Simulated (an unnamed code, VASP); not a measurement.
# Ti6O: VASP beside the unnamed code

```
Ti O
1.0
     5.05243    0.00000    0.00000
    -2.52621    4.37553    0.00000
     0.00000    0.00000    4.69045
Ti O
6 1
Direct
  0.33133 0.00000 0.25948
  0.00000 0.33133 0.25948
  0.66867 0.66867 0.25948
  0.00000 0.66867 0.74052
  0.66867 0.00000 0.74052
  0.33133 0.33133 0.74052
  0.00000 0.00000 0.00000
```

Alike in both runs: functional PBEsol; k mesh 12 × 12 × 8; occupations gaussian, width 0.1 eV; no spin polarisation.

The unnamed code relaxed the structure, and its values are those at the end. VASP's run is a single point on that final structure, the one shown.

```csv
,VASP,unnamed code
version,VASP 6.6.1,unnamed code
potentials or method,"VASP PAW PBE potentials, release 64 (Ti_sv, O)","scalar-relativistic, plane waves, PAW"
plane-wave cutoff (eV),520,420
valence electrons in the cell,78,78
```

The unnamed code gave:

```
gap on the k mesh at the Fermi level (eV) : none
pressure (GPa)                            : 0.0
rms of the force components (eV/Å)        : 0.000
```

Problem. Estimate VASP's values.

Solution. gap on the k mesh at the Fermi level (eV): none; pressure (GPa): 0.0; rms of the force components (eV/Å): 0.019.

VASP's potentials were made for PBE, not for PBEsol. A gap of «none» marks a metal or a gap that the smearing closes.

Time and hardware:

|  | VASP | unnamed code |
| --- | --- | --- |
| wall time | not given | 192 s |
| run on | 1 core | 2 threads |
| processor | AMD EPYC 9R45 (Zen 5) | Arm Neoverse V1 |
| launch command | `mpirun -np 1 vasp_std > vasp.out` | `dft run input.yaml --threads 2 --pin off --max-ram 5120MiB --backend cpu --events-out ev --progress --plain --runs-dir out` |

Each run was timed once on a shared host, so it is rough. The unnamed code's time covers its whole relaxation, of 7 steps. The unnamed code was a development build. These times show the scale of the cost.
